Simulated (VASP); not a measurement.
# La4NbO3 (P-43m) in VASP: single point with PBE

Aim: the single point of La4NbO3 with PBE.

Program: VASP 6.6.1. These are calculated values, not measurements. Logs are shortened: lines on timing, memory, paths and dates and some standing lists are left out, and cuts for length are marked.

### 1 The cell of the first run

Symmetry: P-43m, No. 215, cubic system. Conventional cell: a = 5.949 Å, b = 5.949 Å, c = 5.949 Å, α = 90.00°, β = 90.00°, γ = 90.00°. Within 3.2 Å of La (site symmetry 3m) lie 1 Nb at 2.45 Å and 3 O at 2.54 Å. Nb (site symmetry -43m) has 4 La at 2.45 Å and 6 O at 2.97 Å within 3.2 Å. O (site symmetry -42m) has 4 La at 2.54 Å and 2 Nb at 2.97 Å within 3.3 Å.

The cell was generated, and may not be a known phase.

### 2 Single point, PBE

Contents of INCAR:

```
PREC     = Accurate       # precision mode
ENCUT    = 600            # plane-wave cutoff, eV
EDIFF    = 1E-6           # SCF threshold, eV
ISMEAR   = 0              # smearing method
SIGMA    = 0.2            # smearing width, eV
LREAL    = False          # projectors in reciprocal space
LASPH    = True           # aspherical terms in the spheres
NELM     = 200            # most SCF steps
ALGO     = Normal         # electronic algorithm
ISIF     = 2              # what is computed and relaxed
LWAVE    = False          # write WAVECAR
LCHARG   = False          # write CHGCAR
GGA      = PE             # functional
NBANDS   = 48             # bands
GGA_COMPAT= False        
LMAXMIX  = 6              # l up to which the mixer works
```

Contents of KPOINTS:

```
regular mesh
0
Gamma
  3 3 3
```

Contents of POSCAR:

```
La4NbO3
1.0
    5.9488261071      0.0000000000      0.0000000000
    0.0000000000      5.9488261071      0.0000000000
    0.0000000000      0.0000000000      5.9488261071
La Nb O
4 1 3
Direct
    0.2376589569      0.2376589569      0.2376589569
    0.7623410431      0.7623410431      0.2376589569
    0.7623410431      0.2376589569      0.7623410431
    0.2376589569      0.7623410431      0.7623410431
    0.0000000000      0.0000000000      0.0000000000
    0.5000000000      0.0000000000      0.0000000000
    0.0000000000      0.5000000000      0.0000000000
    0.0000000000      0.0000000000      0.5000000000
```

Potentials or basis: VASP PAW PBE potentials, release 64 (La, Nb_sv, O).

On the command line:

```
$ cat potpaw_PBE.64/La/POTCAR potpaw_PBE.64/Nb_sv/POTCAR potpaw_PBE.64/O/POTCAR > POTCAR
$ mpirun -np 1 vasp_std > vasp.out
```

OUTCAR:

```text
PREC = Accurate
   ENCUT = 600
   EDIFF = 1E-6
   ISMEAR = 0
   LREAL = False
   LASPH = True
   NELM = 200
   ISIF = 2
   GGA = PE

 ion  position               nearest neighbor table
   1  0.238  0.238  0.238-   5 2.45   6 2.54   7 2.54   8 2.54
   2  0.762  0.762  0.238-   5 2.45   6 2.54   7 2.54   8 2.54
   3  0.762  0.238  0.762-   5 2.45   6 2.54   7 2.54   8 2.54
   4  0.238  0.762  0.762-   5 2.45   6 2.54   7 2.54   8 2.54
   5  0.000  0.000  0.000-   1 2.45   2 2.45   3 2.45   4 2.45
   6  0.500  0.000  0.000-   1 2.54   2 2.54   3 2.54   4 2.54
   7  0.000  0.500  0.000-   1 2.54   2 2.54   3 2.54   4 2.54
   8  0.000  0.000  0.500-   1 2.54   2 2.54   3 2.54   4 2.54

  LATTYP: Found a simple cubic cell.
 ALAT       =     5.9488261071

  Lattice vectors:

 A1 = (   5.9488261071,   0.0000000000,   0.0000000000)
 A2 = (   0.0000000000,   5.9488261071,   0.0000000000)
 A3 = (   0.0000000000,   0.0000000000,   5.9488261071)

Analysis of symmetry for initial positions (statically):
=====================================================================
 Subroutine PRICEL returns:
 Original cell was already a primitive cell.

 Routine SETGRP: Setting up the symmetry group for a
 simple cubic supercell.

 Subroutine GETGRP returns: Found 24 space group operations
 (whereof 24 operations were pure point group operations)
 out of a pool of 48 trial point group operations.

The static configuration has the point symmetry T_d .

Analysis of symmetry for dynamics (positions and initial velocities):
=====================================================================
 Subroutine PRICEL returns:
 Original cell was already a primitive cell.

 Routine SETGRP: Setting up the symmetry group for a
 simple cubic supercell.

 Subroutine GETGRP returns: Found 24 space group operations
 (whereof 24 operations were pure point group operations)
 out of a pool of 48 trial point group operations.

The dynamic configuration has the point symmetry T_d .

 Subroutine INISYM returns: Found 24 space group operations
 (whereof 24 operations are pure point group operations),
 and found     1 'primitive' translations

[... 85 lines left out ...]
   EDIFF  = 0.1E-05   stopping-criterion for ELM
   LREAL  =      F    real-space projection
   EDIFFG = 0.1E-04   stopping-criterion for IOM
   NSW    =      0    number of steps for IOM
   IBRION =     -1    ionic relax: 0-MD 1-quasi-New 2-CG
   NFREE  =      0    steps in history (QN), initial steepest desc. (CG)
   ISIF   =      2    stress and relaxation
   ISYM   =      2    0-nonsym 1-usesym 2-fastsym
   POTIM  = 0.5000    time-step for ionic-motion
   TEBEG  =    0.0;   TEEND  =   0.0 temperature during run
   PSTRESS=    0.0 pullay stress
   NELECT =      75.0000    total number of electrons
   NUPDOWN=      -1.0000    fix difference up-down
   EMIN   =  10.00;   EMAX   =-10.00  energy-range for DOS
   EFERMI =   0.00;   METHOD = LEGACY
   ISMEAR =     0;   SIGMA  =   0.20  broadening in eV -4-tet -1-fermi 0-gaus
   EFERMI_NEDOS =   21; number of points for ismear=-14 and -15
   IALGO  =     38    algorithm
   IMIX   =      4    mixing-type and parameters
     AMIX     =   0.40;   BMIX     =  1.00
     AMIX_MAG =   1.60;   BMIX_MAG =  1.00
  volume/ion in A,a.u.               =      26.32       177.58
  Fermi-wavevector in a.u.,A,eV,Ry     =   1.160550  2.193122 18.325375  1.346877
  Thomas-Fermi vector in A             =   2.297132
   LORBIT       =      0    0 simple, 1 ext, 2 COOP (PROOUT), +10 PAW based schemes
   GGA     = PE    functional components
   LHFCALC =     F    Hartree Fock is set to
   AEXX    =    0.0000 exact exchange contribution
   IVDW    =     0    specifies the selected vdW correction
   LEPSILON=     F    determine dielectric tensor
   LRPA    =     F    only Hartree local field effects (RPA)
 non-spin polarized calculation
 Gauss-broadening in eV      SIGMA  =   0.20
  energy-cutoff  :      600.00
  volume of cell :      210.52
 maximum number of plane-waves:      7075
 NGX is ok and might be reduce to    48

 number of electron      74.9999989 magnetization

 Free energy of the ion-electron system (eV)
  ---------------------------------------------------
  ext. energy  EPLUGINS =         0.00000000
  ---------------------------------------------------
  free energy    TOTEN  =       -53.21500761 eV

  energy without entropy =      -53.08380571  energy(sigma->0) =      -53.14940666

 E-fermi :   6.6809     XC(G=0):  -9.2030

 val. band max:        6.5630442837   @ k =   0.3333   0.0000   0.0000
 cond. band min:       6.7500168459   @ k =   0.3333   0.3333   0.0000
 fundamental gap:      0.1869725622
 Fermi energy:         6.6809487471

 k-point     1 :       0.0000    0.0000    0.0000
  band No.  band energies     occupation
      1     -46.8361      2.00000
      2     -26.0665      2.00000
      3     -26.0665      2.00000
      4     -26.0665      2.00000
      5     -25.8602      2.00000
      6     -23.1237      2.00000
[... 193 lines left out ...]
     47       8.9707      0.00000
     48       9.0229      0.00000

------------------------ aborting loop because EDIFF is reached ----------------------------------------

  FORCE on cell =-STRESS in cart. coord.  units (eV):
  Direction    XX          YY          ZZ          XY          YZ          ZX
  --------------------------------------------------------------------------------------
  -------------------------------------------------------------------------------------
  Total        0.5213848      0.5213848      0.5213848      0.0000000      0.0000000      0.0000000
  in kB        3.9680315      3.9680315      3.9680315      0.0000000      0.0000000      0.0000000
  external PRESSURE =       3.9680315 kB  Pullay stress =       0.0000000 kB

 VOLUME and BASIS-vectors are now :
 -----------------------------------------------------------------------------
  energy-cutoff  :      600.00
  volume of cell :      210.52
      direct lattice vectors                 reciprocal lattice vectors
     5.948826107  0.000000000  0.000000000     0.168100392  0.000000000  0.000000000
     0.000000000  5.948826107  0.000000000     0.000000000  0.168100392  0.000000000
     0.000000000  0.000000000  5.948826107     0.000000000  0.000000000  0.168100392

 POSITION                                       TOTAL-FORCE (eV/Angst)
 -----------------------------------------------------------------------------------
      1.41379      1.41379      1.41379         0.024299      0.024299      0.024299
      4.53503      4.53503      1.41379        -0.024299     -0.024299      0.024299
      4.53503      1.41379      4.53503        -0.024299      0.024299     -0.024299
      1.41379      4.53503      4.53503         0.024299     -0.024299     -0.024299
      0.00000      0.00000      0.00000         0.000000      0.000000     -0.000000
      2.97441      0.00000      0.00000         0.000000      0.000000      0.000000
      0.00000      2.97441      0.00000         0.000000      0.000000      0.000000
      0.00000      0.00000      2.97441        -0.000000      0.000000     -0.000000
 -----------------------------------------------------------------------------------
    total drift:                                0.000000      0.000000     -0.000000

  FREE ENERGIE OF THE ION-ELECTRON SYSTEM (eV)
  ---------------------------------------------------
  free  energy   TOTEN  =       -53.2150076110 eV

  energy  without entropy=      -53.0838057054  energy(sigma->0) =      -53.14940666
```

OSZICAR:

```text
N       E                     dE             d eps       ncg     rms          rms(c)
DAV:   1     0.120568879543E+04    0.12057E+04   -0.30069E+04   384   0.248E+03
DAV:   2     0.342205209852E+03   -0.86348E+03   -0.82859E+03   512   0.447E+02
DAV:   3     0.270058842734E+02   -0.31520E+03   -0.30782E+03   632   0.302E+02
DAV:   4    -0.561819146054E+02   -0.83188E+02   -0.79917E+02   696   0.144E+02
DAV:   5    -0.665003741872E+02   -0.10318E+02   -0.10230E+02   760   0.706E+01    0.205E+01
DAV:   6    -0.546226082066E+02    0.11878E+02   -0.12258E+02   672   0.571E+01    0.146E+01
DAV:   7    -0.534827173336E+02    0.11399E+01   -0.37889E+01   728   0.460E+01    0.759E+00
DAV:   8    -0.532943889914E+02    0.18833E+00   -0.59142E+00   720   0.131E+01    0.347E+00
DAV:   9    -0.532048139344E+02    0.89575E-01   -0.95362E-01   760   0.786E+00    0.122E+00
DAV:  10    -0.532143012564E+02   -0.94873E-02   -0.16673E-01   768   0.280E+00    0.663E-01
DAV:  11    -0.532157634161E+02   -0.14622E-02   -0.83523E-02   768   0.163E+00    0.261E-01
DAV:  12    -0.532147441510E+02    0.10193E-02   -0.17731E-02   768   0.864E-01    0.107E-01
DAV:  13    -0.532149847394E+02   -0.24059E-03   -0.21648E-03   744   0.395E-01    0.392E-02
DAV:  14    -0.532149993126E+02   -0.14573E-04   -0.54690E-04   768   0.171E-01    0.200E-02
DAV:  15    -0.532150047084E+02   -0.53958E-05   -0.74749E-05   768   0.725E-02    0.555E-03
DAV:  16    -0.532150066666E+02   -0.19582E-05   -0.20671E-05   656   0.338E-02    0.339E-03
DAV:  17    -0.532150076110E+02   -0.94443E-06   -0.66474E-06   528   0.219E-02
   1 F= -.53215008E+02 E0= -.53149407E+02  d E =-.131202E+00
```

Wall time 2.6 min (1 thread of Intel Xeon 8481C, shared host); peak memory 0.34 GiB.

What came out:

| Item | Value |
| --- | --- |
| Free energy | -53.2150 eV |
| Pressure | 0.4 GPa |
| Largest force | 0.042 eV/Å |
| Band gap on the k mesh | zero (an odd number of electrons rules out a gap without spin polarisation) |

Forces in eV/Å, atoms in the order of the input:
```
La   0.024  0.024  0.024
La  -0.024 -0.024  0.024
La  -0.024  0.024 -0.024
La   0.024 -0.024 -0.024
Nb   0.000  0.000  0.000
O    0.000  0.000  0.000
O    0.000  0.000  0.000
O    0.000  0.000  0.000
```

Caveat: spin-orbit coupling is left out, which moves the levels of the heavy elements.

The gap in the log of VASP goes by the Fermi energy; the results here count the filled bands.